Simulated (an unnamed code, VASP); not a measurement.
# Two plane-wave programs on LiAl4O

File INCAR:

```
SYSTEM = LiAl4O
PREC = Accurate
ENCUT = 750
EDIFF = 1E-6
ISMEAR = 0
SIGMA = 0.1
LREAL = .FALSE.
LASPH = .TRUE.
NELM = 120
ALGO = Normal
ISIF = 2
LWAVE = .FALSE.
LCHARG = .TRUE.
GGA = PE
LELF = .TRUE.
LVHAR = .TRUE.
NBANDS = 20
GGA_COMPAT = .FALSE.
```

The input KPOINTS:

```
regular mesh
0
G
  8 6 2
  0 0 0
```

Contents of POSCAR:

```
LiAl4O
1.0
    2.8113930762      0.0000000000      0.0000000000
    1.3915122033      2.5561794679      0.0000000000
    1.1219330241      0.1280674959     13.8845766058
Li Al O
1 4 1
Direct
    0.8013628149      0.1129618086      0.4682959075
    0.1949494343      0.4687412847      0.3039172484
    0.9258263302      0.1466722808      0.1339411314
    0.3517913137      0.7350975853      0.8027018482
    0.0653058108      0.4583973798      0.6301438628
    0.6607642961      0.0781296608      0.8553960016
```

Input for the unnamed code:

```yaml
crystal:
  lattice:
    - [2.8113930762, 0.0, 0.0]
    - [1.3915122033, 2.5561794679, 0.0]
    - [1.1219330241, 0.1280674959, 13.8845766058]
  atoms:
    - { symbol: Li, position: [0.8013628149, 0.1129618086, 0.4682959075] }
    - { symbol: Al, position: [0.1949494343, 0.4687412847, 0.3039172484] }
    - { symbol: Al, position: [0.9258263302, 0.1466722808, 0.1339411314] }
    - { symbol: Al, position: [0.3517913137, 0.7350975853, 0.8027018482] }
    - { symbol: Al, position: [0.0653058108, 0.4583973798, 0.6301438628] }
    - { symbol: O, position: [0.6607642961, 0.0781296608, 0.8553960016] }
basis:
  ecutwfc: 420
kpoints:
  mp_grid: { grid: [8, 6, 2] }
hamiltonian:
  xc: pbe
scf:
  occupations: { method: gaussian, width: 0.1 }
  lower_state_search: "off"
output:
  forces: true
  stress: true
  eigenvalues: true
```

Change from the starting cell: the structure that the rattled cell fell into.

Alike in both runs: task single point; functional PBE; k mesh 8 × 6 × 2; occupations gaussian, width 0.1 eV; no spin polarisation.

```csv
,VASP,unnamed code
version,VASP 6.6.1,unnamed code
potentials or method,"VASP PAW PBE potentials, release 64 (Li_sv, Al, O)","scalar-relativistic, plane waves, PAW"
plane-wave cutoff (eV),750,420
valence electrons in the cell,21,21
```

VASP gave:

```
gap on the k mesh at the Fermi level (eV)                     : none
pressure (GPa)                                                : -0.2
traceless stress, the component that is largest in VASP (GPa) : 1.20
rms of the force components (eV/Å)                            : 0.051
```

Which values does the unnamed code return?

gap on the k mesh at the Fermi level (eV): none; pressure (GPa): -0.1; traceless stress, the component that is largest in VASP (GPa): 1.16; rms of the force components (eV/Å): 0.052.

Atom by atom the forces differ by 0.006 eV/Å (rms over components). A gap of «none» marks a metal or a gap that the smearing closes.

The k mesh is coarse, so the values compare programs but aren't converged.

How long it took:

|  | unnamed code | VASP |
| --- | --- | --- |
| wall time | 6 s | not given |
| run on | 1 thread | 1 core |
| processor | Intel Xeon Platinum 8488C (Sapphire Rapids) | virtual AMD Turin |
| launch command | `dft run input.yaml --threads 1 --pin off --max-ram 2560MiB --backend cpu --events-out ev --progress --plain --runs-dir out` | `mpirun -np 1 vasp_std > vasp.out` |

Each run was timed once on a host shared with other jobs, which can slow it. A run may also have computed things that aren't shown. The unnamed code was a development build. These times show the scale of the cost.
